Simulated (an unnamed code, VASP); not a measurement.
Two plane-wave programs on Cr

File INCAR:

```
PREC = Accurate
ENCUT = 700
EDIFF = 1E-6
ISMEAR = -1
SIGMA = 0.05
LREAL = F
LASPH = T
NELM = 200
ALGO = Normal
ISIF = 2
LWAVE = F
LCHARG = F
ISPIN = 2
MAGMOM = -3 3
LORBIT = 11
LMAXMIX = 4
LDAU = T
LDAUTYPE = 2
LDAUL = 2
LDAUU = 3
LDAUJ = 0
LDAUPRINT = 1
GGA = PE
NBANDS = 25
GGA_COMPAT = F
```

KPOINTS

```
Automatic mesh
0
Gamma
  11 11 11
```

File POSCAR:

```
Cr
1.0
    2.9688993551      0.0000000000      0.0000000000
    0.0000000000      2.9688993551      0.0000000000
    0.0000000000      0.0000000000      2.9688993551
Cr
2
Direct
    0.0000000000      0.0000000000      0.0000000000
    0.5000000000      0.5000000000      0.5000000000
```

Input for the unnamed code:

```yaml
crystal:
  lattice:
    - [2.9688993551, 0.0, 0.0]
    - [0.0, 2.9688993551, 0.0]
    - [0.0, 0.0, 2.9688993551]
  atoms:
    - { symbol: Cr, position: [0.0, 0.0, 0.0], spin: -3.0 }
    - { symbol: Cr, position: [0.5, 0.5, 0.5], spin: 3.0 }
magnetization:
  spin_polarized: true
kpoints:
  mp_grid: { grid: [11, 11, 11] }
scf:
  occupations: { method: fermi_dirac, width: 0.05 }
hamiltonian:
  xc: pbe
  pseudopotentials: { kind: paw }
  hubbard: { sites: [{ species: Cr, l: d, u_eff: 3 }] }
output:
  forces: true
  stress: true
  eigenvalues: true
  hubbard: { sites: [{ species: Cr, l: d }] }
  populations: true
  dos: { projected: true, de: 0.1, e_range: [-10, 8] }
```

Alike in both runs: task single point; functional PBE; k mesh 11 × 11 × 11; occupations fermi-dirac, width 0.05 eV; collinear spin; Hubbard terms Cr d U = 3.0 eV.

|  | VASP | unnamed code |
| --- | --- | --- |
| version | VASP 6.6.1 | unnamed code |
| potentials or method | VASP PAW PBE potentials, release 64 (Cr_sv) | PAW with the unnamed code's default frozen-core files, scalar-relativistic |
| plane-wave cutoff (eV) | 700 | 420 |
| valence electrons in the cell | 28 | 28 |

VASP gave:

| Item | Value |
| --- | --- |
| pressure (GPa) | 14.5 |
| net moment per atom (μB) | 0.00 |
| size of the moment on the site where the two differ most (μB) | 2.79 |

Q: Estimate the unnamed code's values.

A: Pressure (GPa): 31.1; net moment per atom (μB): 0.00; size of the moment on the site where the two differ most (μB): 3.33.

Site moments also hang on the region over which each program counts them. The programs project onto different local orbitals, so the same U acts differently, and such runs can settle in different states.

Run times:

|  | unnamed code | VASP |
| --- | --- | --- |
| wall time | 4 s | not given |
| run on | 1 thread | 1 core |
| processor | Arm Neoverse V2 | Intel Xeon Platinum 8488C (Sapphire Rapids) |
| launch command | `dft run input.yaml --threads 1 --pin off --max-ram 3072MiB --backend cpu --events-out ev --progress --plain --runs-dir out` | `mpirun -np 1 vasp_std > vasp.out` |

Each run was timed once on a host shared with other jobs, which can slow it. A run may also have computed things that aren't shown. The unnamed code was a development build.
